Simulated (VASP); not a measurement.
Set up this calculation in VASP 6.6.1, as the native input.

* Task: single point
* Functional: PBE
* Potentials or basis: VASP PAW PBE potentials, release 64 (Zr_sv, In_d, Te)
* Cutoff: 500 eV
* k mesh: 4 × 4 × 4
* Occupations: gaussian, width 0.2 eV
* Spin: no spin polarisation
* Dipole correction: no
* Further INCAR settings: ALGO = Normal; EDIFF = 1e-06; NBANDS = 33

The structure of ZrIn2Te2 lies in POSCAR:

```
ZrIn2Te2
1.0
    2.0179838346      1.1650835101     10.4168876821
   -2.0179838346      1.1650835101     10.4168876821
    0.0000000000     -2.3301670203     10.4168876821
Zr In Te
1 2 2
Direct
    0.5000000000      0.5000000000      0.5000000000
    0.3677283257      0.3677283257      0.3677283257
    0.6322716743      0.6322716743      0.6322716743
    0.7752406609      0.7752406609      0.7752406609
    0.2247593391      0.2247593391      0.2247593391
```

The cell was generated, and may not be a known phase.

These files were run (other wordings do the same):

INCAR

```
ALGO = Normal
EDIFF = 1E-6
ENCUT = 500
GGA = PE
GGA_COMPAT = F
ISIF = 2
ISMEAR = 0
LASPH = T
LCHARG = F
LREAL = F
LWAVE = F
NBANDS = 33
NELM = 120
PREC = Accurate
SIGMA = 0.2
```

KPOINTS

```
k-points
0
Gamma
  4 4 4
```

Potentials or basis: VASP PAW PBE potentials, release 64 (Zr_sv, In_d, Te).

Run with:

```sh
$ cat potpaw_PBE.64/Zr_sv/POTCAR potpaw_PBE.64/In_d/POTCAR potpaw_PBE.64/Te/POTCAR > POTCAR
$ mpirun -np 1 vasp_std > vasp.out
```

Results of the run:

* Pressure: -0.1 GPa
* Largest force: 0.033 eV/Å
* Band gap on the k mesh: zero (bands 25 and 26 overlap by 0.48 eV)

Caveat: the k points lie up to 0.45 Å⁻¹ apart; spin-orbit coupling is left out, which moves the levels of the heavy elements.

Run time: 6.2 min on 1 thread of Intel Xeon 8481C, on a shared host, peak memory 0.94 GiB.
